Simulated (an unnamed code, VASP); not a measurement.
One calculation of Nb2SiN2, two programs

Contents of INCAR:

```
SYSTEM = Nb2SiN2
PREC = Accurate ; ENCUT = 520
EDIFF = 1E-6 ; ISMEAR = 0
SIGMA = 0.1 ; LREAL = .False.
LASPH = .True. ; NELM = 80
ALGO = Normal ; ISIF = 2
LWAVE = .False. ; LCHARG = .True.
GGA = PE ; LELF = .True.
LVHAR = .True. ; NBANDS = 28
```

KPOINTS

```
Automatic mesh
0
Gamma
  6 6 6
  0 0 0
```

The input POSCAR:

```
Nb2SiN2
1.0
    2.1502107800      1.2414247700      4.5081924800
   -2.1502107800      1.2414247700      4.5081924800
    0.0000000000     -2.4828495500      4.5081924800
Nb Si N
2 1 2
Direct
    0.1020695000      0.1020695000      0.1020695000
    0.8979305000      0.8979305000      0.8979305000
    0.5000000000      0.5000000000      0.5000000000
    0.6765597200      0.6765597200      0.6765597200
    0.3234402800      0.3234402800      0.3234402800
```

Input for the unnamed code:

```yaml
crystal:
  lattice:
    - [2.15021078, 1.24142477, 4.50819248]
    - [-2.15021078, 1.24142477, 4.50819248]
    - [0.0, -2.48284955, 4.50819248]
  atoms:
    - { symbol: Nb, position: [0.1020695, 0.1020695, 0.1020695] }
    - { symbol: Nb, position: [0.8979305, 0.8979305, 0.8979305] }
    - { symbol: Si, position: [0.5, 0.5, 0.5] }
    - { symbol: "N", position: [0.67655972, 0.67655972, 0.67655972] }
    - { symbol: "N", position: [0.32344028, 0.32344028, 0.32344028] }
basis:
  ecutwfc: 420
kpoints:
  mp_grid: { grid: [6, 6, 6] }
hamiltonian:
  xc: pbe
scf:
  occupations: { method: gaussian, width: 0.1 }
  lower_state_search: "off"
output:
  forces: true
  stress: true
  eigenvalues: true
```

Alike in both runs: task single point; functional PBE; k mesh 6 × 6 × 6; occupations gaussian, width 0.1 eV; no spin polarisation.

```csv
,VASP,unnamed code
version,VASP 6.6.1,unnamed code
potentials or method,"VASP PAW PBE potentials, release 64 (Nb_sv, Si, N)","scalar-relativistic, plane waves, PAW"
plane-wave cutoff (eV),520,420
valence electrons in the cell,40,40
```

```csv
,VASP,unnamed code,unnamed code less VASP
gap on the k mesh at the Fermi level (eV),none,none,-
pressure (GPa),-18.1,-17.9,+0.18
"traceless stress, the component that is largest in VASP (GPa)",-8.04,-8.06,-0.020
rms of the force components (eV/Å),0.539,0.542,+0.0030
```

Atom by atom the forces differ by 0.003 eV/Å (rms over components). A gap of «none» marks a metal or a gap that the smearing closes.

How long it took:

- unnamed code: 2.7 s of wall time on 1 thread of an Arm Neoverse V2, started by `dft run input.yaml --threads 1 --pin off --max-ram 2560MiB --backend cpu --events-out ev --progress --plain --runs-dir out`.

Each time is that of a single run on a host shared with other jobs, which can slow it. A run may also have computed things that aren't shown. The unnamed code was a development build.
